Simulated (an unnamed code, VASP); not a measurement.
## One calculation of SnO, two programs

The input INCAR:

```
  PREC = Accurate
  ENCUT = 600
  EDIFF = 1E-7
  ISMEAR = 1
  SIGMA = 0.01
  LREAL = False
  LASPH = True
  NELM = 60
  ALGO = Normal
  ISIF = 3
  LWAVE = False
  LCHARG = False
  GGA = CA
  IBRION = 2
  NSW = 80
  EDIFFG = -0.01
```

File KPOINTS:

```
Automatic mesh
0
Gamma
  6 6 6
```

File POSCAR:

```
SnO
1.0
    3.7986000000      0.0000000000      0.0000000000
    0.0000000000      3.7986000000      0.0000000000
    0.0000000000      0.0000000000      4.8408000000
Sn O
2 2
Direct
    0.5000000000      0.0000000000      0.2369000000
    0.0000000000      0.5000000000      0.7631000000
    0.0000000000      0.0000000000      0.0000000000
    0.5000000000      0.5000000000      0.0000000000
```

Input for the unnamed code:

```yaml
crystal:
  lattice:
    - [3.7986, 0.0, 0.0]
    - [0.0, 3.7986, 0.0]
    - [0.0, 0.0, 4.8408]
  atoms:
    - { symbol: Sn, position: [0.5, 0.0, 0.2369] }
    - { symbol: Sn, position: [0.0, 0.5, 0.7631] }
    - { symbol: O, position: [0.0, 0.0, 0.0] }
    - { symbol: O, position: [0.5, 0.5, 0.0] }
kpoints:
  mp_grid:
    grid: [6, 6, 6]
    shift: [0.0, 0.0, 0.0]
hamiltonian:
  xc: lda
  dispersion: none
scf:
  occupations:
    method: cold
    width: 0.01
relax:
  cell: {}
```

Alike in both runs: task relaxation of cell and atoms; functional LDA; k mesh 6 × 6 × 6; no spin polarisation.

|  | VASP | unnamed code |
| --- | --- | --- |
| version | VASP 6.6.1 | unnamed code |
| potentials or method | VASP PAW LDA potentials, release 64 (Sn_d, O), cutoff 600 eV | plane waves, PAW |
| occupations | methfessel-paxton of order 1, width 0.01 eV | cold, width 0.01 eV |
| valence electrons in the cell | 40 | 40 |

The unnamed code gave:

* relaxed volume (Å³/atom): 16.49
* relaxed length of the cell vector where the two differ most in proportion (Å): 4.654

Question: Which values does VASP return?

Answer: Relaxed volume (Å³/atom): 16.41; relaxed length of the cell vector where the two differ most in proportion (Å): 4.630.

LDA's correlation is that of Perdew and Zunger in VASP and of Perdew and Wang (1992) in the unnamed code.
